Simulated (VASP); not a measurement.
# AgCl (Fm-3m) in VASP: single point with PBE

Aim: the single point of AgCl with PBE.

Everything below comes from runs of VASP 6.6.1. Logs are shortened: lines on timing, memory, paths and dates and some standing lists are left out, and cuts for length are marked.

### Step 1. The cell of the first run

It takes space group Fm-3m (No. 225, cubic). Conventional cell: a = 5.612 Å, b = 5.612 Å, c = 5.612 Å, α = 90.00°, β = 90.00°, γ = 90.00°. Within 3.7 Å of Ag (site symmetry m-3m) lie 6 Cl at 2.81 Å. Cl (site symmetry m-3m) has 6 Ag at 2.81 Å within 3.7 Å.

### Step 2. Single point, PBE

Contents of INCAR:

```
SYSTEM = AgCl
PREC     = Accurate       ! precision mode
ENCUT    = 520            ! plane-wave cutoff, eV
EDIFF    = 1E-7           ! SCF threshold, eV
ISMEAR   = 0              ! smearing method
SIGMA    = 0.1            ! smearing width, eV
LREAL    = .FALSE.        ! projectors in reciprocal space
LASPH    = .TRUE.         ! aspherical terms in the spheres
NELM     = 100            ! most SCF steps
ALGO     = Normal         ! electronic algorithm
ISIF     = 2              ! what is computed and relaxed
LWAVE    = .FALSE.        ! write WAVECAR
LCHARG   = .FALSE.        ! write CHGCAR
GGA      = PE             ! functional
NBANDS   = 26             ! bands
```

Contents of KPOINTS:

```
regular mesh
0
G
  6 6 6
  0 0 0
```

Contents of POSCAR:

```
AgCl
1.0
   -2.8058942796      0.0000000000     -2.8058942796
   -2.8058942796     -2.8058942796      0.0000000000
   -5.6117885592      2.8058942796      2.8058942796
Ag Cl
2 2
Direct
    1.0000000000      1.0000000000      0.0000000000
    0.5000000000      0.5000000000      0.5000000000
    0.2500000000      0.2500000000      0.2500000000
    0.7500000000      0.7500000000      0.7500000000
```

Potentials or basis: VASP PAW PBE potentials, release 64 (Ag, Cl).

On the command line:

```
$ cat potpaw_PBE.64/Ag/POTCAR potpaw_PBE.64/Cl/POTCAR > POTCAR
$ mpirun -np 1 vasp_std > vasp.out
```

OUTCAR:

```text
SYSTEM = AgCl
   PREC = Accurate
   ENCUT = 520
   EDIFF = 1E-7
   ISMEAR = 0
   LREAL = .FALSE.
   LASPH = .TRUE.
   NELM = 100
   ISIF = 2
   GGA = PE

 ion  position               nearest neighbor table
   1  0.000  0.000  0.000-   4 2.81   4 2.81   3 2.81   4 2.81   3 2.81   3 2.81
   2  0.500  0.500  0.500-   3 2.81   3 2.81   3 2.81   4 2.81   4 2.81   4 2.81
   3  0.250  0.250  0.250-   1 2.81   1 2.81   1 2.81   2 2.81   2 2.81   2 2.81
   4  0.750  0.750  0.750-   2 2.81   2 2.81   1 2.81   2 2.81   1 2.81   1 2.81

  LATTYP: Found a trigonal (rhomboedric) cell.
 ALAT       =     6.8730092572
 COS(alpha) =     0.8333333333

  Lattice vectors:

 A1 = (  -2.8058942796,   2.8058942796,   5.6117885592)
 A2 = (  -2.8058942796,   5.6117885592,   2.8058942796)
 A3 = (  -5.6117885592,   2.8058942796,   2.8058942796)

Analysis of symmetry for initial positions (statically):
=====================================================================
 Subroutine PRICEL returns following result:

  LATTYP: Found a face centered cubic cell.
 ALAT       =     5.6117885592

  Lattice vectors:

 A1 = (   2.8058942796,   0.0000000000,  -2.8058942796)
 A2 = (   0.0000000000,   2.8058942796,  -2.8058942796)
 A3 = (   2.8058942796,   2.8058942796,   0.0000000000)

   2 primitive cells build up your supercell.

 Routine SETGRP: Setting up the symmetry group for a
 trigonal (rhombohedral) supercell.

 Subroutine GETGRP returns: Found 12 space group operations
 (whereof 12 operations were pure point group operations)
 out of a pool of 12 trial point group operations.

The static configuration has the point symmetry D_3d.

Analysis of symmetry for dynamics (positions and initial velocities):
=====================================================================
 Subroutine PRICEL returns following result:

  LATTYP: Found a face centered cubic cell.
 ALAT       =     5.6117885592

  Lattice vectors:

 A1 = (   2.8058942796,   0.0000000000,  -2.8058942796)
 A2 = (   0.0000000000,   2.8058942796,  -2.8058942796)
 A3 = (   2.8058942796,   2.8058942796,   0.0000000000)

   2 primitive cells build up your supercell.

 Routine SETGRP: Setting up the symmetry group for a
 trigonal (rhombohedral) supercell.

 Subroutine GETGRP returns: Found 12 space group operations
 (whereof 12 operations were pure point group operations)
 out of a pool of 12 trial point group operations.

The dynamic configuration has the point symmetry D_3d.

 Subroutine INISYM returns: Found 12 space group operations
 (whereof 12 operations are pure point group operations),
 and found     2 'primitive' translations

----------------------------------------------------------------------------------------

                                     Primitive cell

  volume of cell :      44.1819

  direct lattice vectors                    reciprocal lattice vectors
     2.805894280  0.000000000 -2.805894280     0.178196308 -0.178196308 -0.178196308
     0.000000000  2.805894280 -2.805894280    -0.178196308  0.178196308 -0.178196308
     2.805894280  2.805894280  0.000000000     0.178196308  0.178196308  0.178196308

  length of vectors
     3.968133745  3.968133745  3.968133745     0.308645058  0.308645058  0.308645058

  position of ions in fractional coordinates (direct lattice)
     0.000000000  0.000000000  0.000000000
     0.500000000  0.500000000  0.500000000

  ion indices of the primitive-cell ions
   primitive index   ion index
                 1           1
                 2           3

----------------------------------------------------------------------------------------

 KPOINTS: regular mesh

Automatic generation of k-mesh.
 Grid dimensions read from file:
 generate k-points for:    6    6    6

 Generating k-lattice:

  Cartesian coordinates                     Fractional coordinates (reciprocal lattice)
    -0.014849692  0.014849692 -0.044549077     0.166666667  0.000000000  0.000000000
    -0.014849692 -0.044549077  0.014849692     0.000000000  0.166666667  0.000000000
    -0.014849692  0.014849692  0.014849692     0.000000000  0.000000000  0.166666667

  Length of vectors
     0.049250858  0.049250858  0.025720422

  Shift w.r.t. Gamma in fractional coordinates (k-lattice)
     0.000000000  0.000000000  0.000000000

 Subroutine IBZKPT returns following result:
 ===========================================

 Found     32 irreducible k-points:

 Following reciprocal coordinates:
            Coordinates               Weight
  0.000000  0.000000  0.000000      1.000000
  0.166667  0.000000 -0.000000      6.000000
  0.333333  0.000000 -0.000000      6.000000
  0.500000  0.000000 -0.000000      3.000000
  0.166667  0.166667 -0.000000      6.000000
  0.333333  0.166667 -0.000000     12.000000
[... 16 lines left out ...]
 -0.166667  0.500000  0.166667     12.000000
 -0.333333 -0.333333  0.166667      6.000000
 [... further k-points ...]
   k-points           NKPTS =     32   k-points in BZ     NKDIM =     32   number of bands    NBANDS=     26
   number of dos      NEDOS =    301   number of ions     NIONS =      4
   total plane-waves  NPLWV =  48600
   dimension x,y,z NGX =    30 NGY =   30 NGZ =   54
   dimension x,y,z NGXF=    60 NGYF=   60 NGZF=  108
   ions per type =               2   2
   NGX,Y,Z   is equivalent  to a cutoff of  12.57, 12.57, 13.06 a.u.
   NGXF,Y,Z  is equivalent  to a cutoff of  25.14, 25.14, 26.12 a.u.
 SYSTEM =  AgCl
   PREC   = accura    normal or accurate (medium, high low for compatibility)
   ISTART =      0    job   : 0-new  1-cont  2-samecut
   ICHARG =      2    charge: 1-file 2-atom 10-const
   ISPIN  =      1    spin polarized calculation?
   LNONCOLLINEAR =      F non collinear calculations
   LSORBIT =      F    spin-orbit coupling
   LASPH  =      T    aspherical Exc in radial PAW
   ENCUT  =  520.0 eV  38.22 Ry    6.18 a.u.   7.38  7.38 12.78*2*pi/ulx,y,z
   NELM   =    100;   NELMIN=  2; NELMDL= -5     # of ELM steps
   EDIFF  = 0.1E-06   stopping-criterion for ELM
   LREAL  =      F    real-space projection
   EDIFFG = 0.1E-05   stopping-criterion for IOM
   NSW    =      0    number of steps for IOM
   IBRION =     -1    ionic relax: 0-MD 1-quasi-New 2-CG
   NFREE  =      0    steps in history (QN), initial steepest desc. (CG)
   ISIF   =      2    stress and relaxation
   ISYM   =      2    0-nonsym 1-usesym 2-fastsym
   POTIM  = 0.5000    time-step for ionic-motion
   TEBEG  =    0.0;   TEEND  =   0.0 temperature during run
   PSTRESS=    0.0 pullay stress
   NELECT =      36.0000    total number of electrons
   NUPDOWN=      -1.0000    fix difference up-down
   EMIN   =  10.00;   EMAX   =-10.00  energy-range for DOS
   EFERMI =   0.00;   METHOD = LEGACY
   ISMEAR =     0;   SIGMA  =   0.10  broadening in eV -4-tet -1-fermi 0-gaus
   EFERMI_NEDOS =   21; number of points for ismear=-14 and -15
   IALGO  =     38    algorithm
   IMIX   =      4    mixing-type and parameters
     AMIX     =   0.40;   BMIX     =  1.00
     AMIX_MAG =   1.60;   BMIX_MAG =  1.00
  volume/ion in A,a.u.               =      22.09       149.08
  Fermi-wavevector in a.u.,A,eV,Ry     =   1.213625  2.293418 20.039812  1.472885
  Thomas-Fermi vector in A             =   2.349071
   LORBIT       =      0    0 simple, 1 ext, 2 COOP (PROOUT), +10 PAW based schemes
   GGA     = PE    functional components
   LHFCALC =     F    Hartree Fock is set to
   AEXX    =    0.0000 exact exchange contribution
   IVDW    =     0    specifies the selected vdW correction
   LEPSILON=     F    determine dielectric tensor
   LRPA    =     F    only Hartree local field effects (RPA)
 non-spin polarized calculation
 Gauss-broadening in eV      SIGMA  =   0.10
  energy-cutoff  :      520.00
  volume of cell :       88.36
 maximum number of plane-waves:      2437
 NGX is ok and might be reduce to    30

 number of electron      35.9999994 magnetization

 Free energy of the ion-electron system (eV)
  ---------------------------------------------------
  ext. energy  EPLUGINS =         0.00000000
  ---------------------------------------------------
  free energy    TOTEN  =       -10.80216541 eV

  energy without entropy =      -10.80216541  energy(sigma->0) =      -10.80216541

 E-fermi :   3.8043     XC(G=0):  -9.7813

 val. band max:        3.3788914490   @ k =   0.0000   0.0000   0.0000
 cond. band min:       4.2992259390   @ k =   0.0000   0.0000   0.0000
 fundamental gap:      0.9203344900
 Fermi energy:         3.8043269643

 k-point     1 :       0.0000    0.0000    0.0000
  band No.  band energies     occupation
      1     -11.5378      2.00000
      2     -11.1414      2.00000
      3      -1.5715      2.00000
      4      -0.5496      2.00000
      5      -0.5496      2.00000
      6       1.0757      2.00000
[... 18 lines left out ...]
     25      14.2481      0.00000
     26      14.2481      0.00000

 k-point     2 :       0.1667    0.0000   -0.0000
  band No.  band energies     occupation
      1     -11.4524      2.00000
      2     -11.1283      2.00000
      3      -1.3276      2.00000
      4      -0.4950      2.00000
      5      -0.4795      2.00000
      6      -0.0853      2.00000
[... 18 lines left out ...]
     25      13.2084      0.00000
     26      13.6096      0.00000

 k-point     3 :       0.3333    0.0000   -0.0000
  band No.  band energies     occupation
      1     -11.2686      2.00000
      2     -11.1053      2.00000
      3      -0.9264      2.00000
      4      -0.9194      2.00000
      5      -0.4383      2.00000
      6      -0.3713      2.00000
[... 572 lines left out ...]
 k-point    23 :      -0.1667    0.5000    0.1667
  band No.  band energies     occupation
      1     -11.1460      2.00000
      2     -11.1195      2.00000
      3      -1.1457      2.00000
      4      -0.9134      2.00000
      5      -0.4943      2.00000
      6      -0.3916      2.00000
[... 18 lines left out ...]
     25      12.0296      0.00000
     26      13.0975      0.00000

 k-point    24 :      -0.3333   -0.3333    0.1667
  band No.  band energies     occupation
      1     -11.2089      2.00000
      2     -11.1661      2.00000
      3      -1.2226      2.00000
      4      -0.9001      2.00000
      5      -0.4534      2.00000
      6      -0.3108      2.00000
[... 18 lines left out ...]
     25      11.6149      0.00000
     26      13.9034      0.00000

 [... further k-points ...]

------------------------ aborting loop because EDIFF is reached ----------------------------------------

  FORCE on cell =-STRESS in cart. coord.  units (eV):
  Direction    XX          YY          ZZ          XY          YZ          ZX
  --------------------------------------------------------------------------------------
  -------------------------------------------------------------------------------------
  Total       -0.0715813     -0.0715813     -0.0715813      0.0003199     -0.0003199      0.0003199
  in kB       -1.2978847     -1.2978847     -1.2978847      0.0058002     -0.0058002      0.0058002
  external PRESSURE =      -1.2978847 kB  Pullay stress =       0.0000000 kB

 VOLUME and BASIS-vectors are now :
 -----------------------------------------------------------------------------
  energy-cutoff  :      520.00
  volume of cell :       88.36
      direct lattice vectors                 reciprocal lattice vectors
    -2.805894280  0.000000000 -2.805894280    -0.089098154  0.089098154 -0.267294461
    -2.805894280 -2.805894280  0.000000000    -0.089098154 -0.267294461  0.089098154
    -5.611788559  2.805894280  2.805894280    -0.089098154  0.089098154  0.089098154

 POSITION                                       TOTAL-FORCE (eV/Angst)
 -----------------------------------------------------------------------------------
      0.00000      0.00000      0.00000         0.000000      0.000000     -0.000000
     -5.61179      0.00000      0.00000         0.000000      0.000000      0.000000
     -2.80589      0.00000      0.00000        -0.000000      0.000000      0.000000
     -8.41768      0.00000      0.00000        -0.000000     -0.000000     -0.000000
 -----------------------------------------------------------------------------------
    total drift:                               -0.000000     -0.000000      0.000000

  FREE ENERGIE OF THE ION-ELECTRON SYSTEM (eV)
  ---------------------------------------------------
  free  energy   TOTEN  =       -10.8021654106 eV

  energy  without entropy=      -10.8021654105  energy(sigma->0) =      -10.80216541
```

Run time: 65 s. Hardware: 1 thread of Intel Xeon Platinum 8488C (Sapphire Rapids), shared host; peak memory 0.23 GiB.

What came out:

```yaml
Free_energy: -10.8022 eV
Pressure: -0.1 GPa
Band_gap_on_the_k_mesh: 0.92 eV
```

Levels at points of the mesh, in eV from the valence-band top:
```csv
k point,band 14,band 15,band 16,band 17,band 18,band 19,band 20,band 21,band 22,band 23
"(0.00, 0.00, 0.00)",-1.97,-1.97,-1.67,0.00,0.00,0.92,4.34,6.35,7.74,7.74
"(0.50, 0.00, 0.00)",-1.75,-0.99,-0.99,-0.90,-0.90,3.98,3.98,6.59,6.59,8.16
"(0.50, 0.50, 0.00)",-1.86,-1.80,-1.67,0.00,0.00,2.44,4.34,6.35,7.74,7.74
"(0.00, 0.00, 0.50)",-1.89,-0.75,-0.75,-0.75,-0.75,2.90,2.90,7.82,7.82,9.21
```
